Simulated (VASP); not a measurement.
Here is a VASP 6.6.1 calculation.

The input INCAR:

```
PREC = Accurate ; ENCUT = 520
EDIFF = 1E-6 ; ISMEAR = 0
SIGMA = 0.2 ; LREAL = False
LASPH = True ; NELM = 60
ALGO = Normal ; ISIF = 2
LWAVE = False ; LCHARG = False
GGA = PE ; NBANDS = 26
```

Contents of KPOINTS:

```
regular mesh
0
Gamma
  4 4 4
```

POSCAR

```
SiC3
1.0
    2.8152749753      1.6253997634      3.3379972725
   -2.8152749753      1.6253997634      3.3379972725
    0.0000000000     -3.2507995312      3.3379972703
Si C
2 6
Direct
    0.6227292568      0.6227292568      0.6227292568
    0.3772707432      0.3772707432      0.3772707432
    0.7091408619      0.1460718280      0.1460718280
    0.8539281720      0.2908591381      0.8539281720
    0.1460718280      0.7091408619      0.1460718280
    0.2908591381      0.8539281720      0.8539281720
    0.1460718280      0.1460718280      0.7091408619
    0.8539281720      0.8539281720      0.2908591381
```

Potentials or basis: VASP PAW PBE potentials, release 64 (Si, C).

Run with:

```bash
$ cat potpaw_PBE.64/Si/POTCAR potpaw_PBE.64/C/POTCAR > POTCAR
$ mpirun -np 1 vasp_std > vasp.out
```

What does it give for the band gap on the k mesh?

0.91 eV (least direct gap 1.74 eV).

What does it give for the largest force?

0.031 eV/Å.

Stress tensor (GPa, compression positive):
```
 0.26  0.00  0.00
 0.00  0.26  0.00
 0.00  0.00 -0.30
```

A k mesh can miss the band edges.

Timing: the PBE single point behind this (8 atoms in its input) took 35 s on one MPI rank of Intel Xeon 6975P-C (Granite Rapids). The host was shared, so the time is rough.
